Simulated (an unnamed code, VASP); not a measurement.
**One calculation of SnTeO4, two programs**

Contents of INCAR:

```
PREC = Accurate
ENCUT = 520
EDIFF = 1E-7
ISMEAR = 0
SIGMA = 0.1
LREAL = F
LASPH = T
NELM = 80
ALGO = Normal
ISIF = 2
LWAVE = F
LCHARG = F
GGA = PE
NBANDS = 56
```

Contents of KPOINTS:

```
Automatic mesh
0
Gamma
  4 4 4
```

Contents of POSCAR:

```
SnTeO4
1.0
    4.3906255577      0.0000000000      0.0000000000
    0.0000000000      7.2072613467      0.0000000000
   -1.4192803858      0.0000000000      5.9168212847
Sn Te O
2 2 8
Direct
    0.0819317048      0.7055978322      0.4617373825
    0.9180682952      0.2055978322      0.5382626175
    0.5032232648      0.0212827767      0.9179318602
    0.4967767352      0.5212827767      0.0820681398
    0.3840979171      0.7831090993      0.7747065212
    0.4994600926      0.1679300007      0.6493960322
    0.9222898225      0.6062276534      0.1250952416
    0.9520628316      0.9658841081      0.3797251667
    0.5005399074      0.6679300007      0.3506039678
    0.6159020829      0.2831090993      0.2252934788
    0.0479371684      0.4658841081      0.6202748333
    0.0777101775      0.1062276534      0.8749047584
```

Input for the unnamed code:

```yaml
crystal:
  lattice:
    - [4.3906255577, 0.0, 0.0]
    - [0.0, 7.2072613467, 0.0]
    - [-1.4192803858, 0.0, 5.9168212847]
  atoms:
    - { symbol: Sn, position: [0.0819317048, 0.7055978322, 0.4617373825] }
    - { symbol: Sn, position: [0.9180682952, 0.2055978322, 0.5382626175] }
    - { symbol: Te, position: [0.5032232648, 0.0212827767, 0.9179318602] }
    - { symbol: Te, position: [0.4967767352, 0.5212827767, 0.0820681398] }
    - { symbol: O, position: [0.3840979171, 0.7831090993, 0.7747065212] }
    - { symbol: O, position: [0.4994600926, 0.1679300007, 0.6493960322] }
    - { symbol: O, position: [0.9222898225, 0.6062276534, 0.1250952416] }
    - { symbol: O, position: [0.9520628316, 0.9658841081, 0.3797251667] }
    - { symbol: O, position: [0.5005399074, 0.6679300007, 0.3506039678] }
    - { symbol: O, position: [0.6159020829, 0.2831090993, 0.2252934788] }
    - { symbol: O, position: [0.0479371684, 0.4658841081, 0.6202748333] }
    - { symbol: O, position: [0.0777101775, 0.1062276534, 0.8749047584] }
basis:
  ecutwfc: 420
kpoints:
  mp_grid: { grid: [4, 4, 4] }
hamiltonian:
  xc: pbe
scf:
  occupations: { method: gaussian, width: 0.1 }
  lower_state_search: "off"
output:
  forces: true
  stress: true
  eigenvalues: true
```

Change from the starting cell: the structure that the rattled cell fell into.

Alike in both runs: task single point; functional PBE; k mesh 4 × 4 × 4; occupations gaussian, width 0.1 eV; no spin polarisation.

|  | VASP | unnamed code |
| --- | --- | --- |
| version | VASP 6.6.1 | unnamed code |
| potentials or method | VASP PAW PBE potentials, release 64 (Sn_d, Te, O) | scalar-relativistic, plane waves, PAW |
| plane-wave cutoff (eV) | 520 | 420 |
| valence electrons in the cell | 88 | 108 |

The unnamed code gave:

```
gap on the k mesh at the Fermi level (eV)                     : 2.58
least direct gap on the mesh (eV)                             : 2.58
pressure (GPa)                                                : 0.0
traceless stress, the component that is largest in VASP (GPa) : -0.12
rms of the force components (eV/Å)                            : 0.012
```

Task: Estimate VASP's values.

Result: gap on the k mesh at the Fermi level (eV): 2.57; least direct gap on the mesh (eV): 2.57; pressure (GPa): 0.2; traceless stress, the component that is largest in VASP (GPa): -0.07; rms of the force components (eV/Å): 0.033.

Atom by atom the forces differ by 0.025 eV/Å (rms over components). With one functional, cell and mesh, what is left measures potentials, basis and numerics. VASP's potentials hold 88 valence electrons a cell and the unnamed code's 108, so a difference there can come from the potentials and not from the codes.

Neither program's run includes spin-orbit coupling.

Time and hardware:

- unnamed code: 13 s of wall time on 1 thread of an Intel Xeon 6975P-C (Granite Rapids), started by `dft run input.yaml --threads 1 --pin off --max-ram 2560MiB --backend cpu --events-out ev --progress --plain --runs-dir out`.

Each time is that of a single run on a host shared with other jobs, which can slow it. A time includes anything else that the run computed. The unnamed code was a development build. These times show the scale of the cost.
